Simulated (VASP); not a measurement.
# InP: single point with PBE+D3(BJ)

InP, a slab with vacuum:

```
In P
1.0
     4.20279    0.00000    0.00000
    -2.10139    3.63972    0.00000
     0.00000    0.00000   28.00000
In P
1 1
Cartesian
  0.0000 2.4265 14.2521
  2.1014 1.2132 13.7479
```

```
Program             : VASP 6.6.1
Task                : single point
Functional          : PBE
Dispersion          : D3(BJ)
Potentials or basis : VASP PAW PBE potentials, release 64 (In_d, P)
Cutoff              : 400 eV
k mesh              : 9 × 9 × 1
Occupations         : gaussian, width 0.02 eV
Spin                : no spin polarisation
```

```
Band gap on the k mesh     : 1.16 eV (least direct gap 1.32 eV)
Dispersion energy per atom : -0.129 eV
```

Levels at points of the mesh, in eV from the valence-band top:
| k point | band 7 | band 8 | band 9 | band 10 | band 11 | band 12 |
| --- | --- | --- | --- | --- | --- | --- |
| (0.00, 0.00, 0.00) | -1.97 | -0.16 | -0.16 | 1.16 | 3.54 | 4.78 |

Wall time 2.4 min on 1 thread of Intel Xeon 8481C, on a shared host, peak memory 0.4 GiB.

Caveat: spin-orbit coupling is left out, which moves the levels of the heavy elements.
